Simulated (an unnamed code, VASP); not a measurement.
# CdS: VASP beside the unnamed code

```
Cd S
1.0
     4.07433    0.00000    0.00000
    -2.03716    3.52847    0.00000
     0.00000    0.00000    6.63746
Cd S
2 2
Direct
  0.66667 0.33333 0.50044
  0.33333 0.66667 0.00044
  0.66667 0.33333 0.87656
  0.33333 0.66667 0.37656
```

Alike in both runs: functional LDA; k mesh 6 × 6 × 4; occupations gaussian, width 0.02 eV; no spin polarisation.

The unnamed code relaxed the structure, and its values are those at the end. VASP's run is a single point on that final structure, the one shown.

|  | VASP | unnamed code |
| --- | --- | --- |
| version | VASP 6.6.1 | unnamed code |
| potentials or method | VASP PAW LDA potentials, release 64 (Cd, S), cutoff 520 eV | scalar-relativistic, plane waves, PAW |
| valence electrons in the cell | 36 | 52 |

VASP gave:

| Quantity | Value |
| --- | --- |
| gap on the k mesh at the Fermi level (eV) | 1.06 |
| least direct gap on the mesh (eV) | 1.06 |
| pressure (GPa) | 0.5 |

Question: Which values does the unnamed code return?

Answer: gap on the k mesh at the Fermi level (eV): 1.03; least direct gap on the mesh (eV): 1.03; pressure (GPa): 0.0.

LDA's correlation is that of Perdew and Zunger in VASP and of Perdew and Wang (1992) in the unnamed code. VASP's potentials hold 36 valence electrons a cell and the unnamed code's 52, so a difference there can come from the potentials and not from the codes.

Run times:

- unnamed code: 16 s of wall time on 4 threads of an Intel Xeon Platinum 8259CL (Skylake/Cascade Lake), started by `dft run input.yaml --threads 4 --pin off --max-ram 10240MiB --backend cpu --events-out ev --progress --plain --runs-dir out`.

Each run was timed once on a shared host, so it is rough. The unnamed code's time covers its whole relaxation, of 6 steps. The unnamed code was a development build. These times show the scale of the cost.
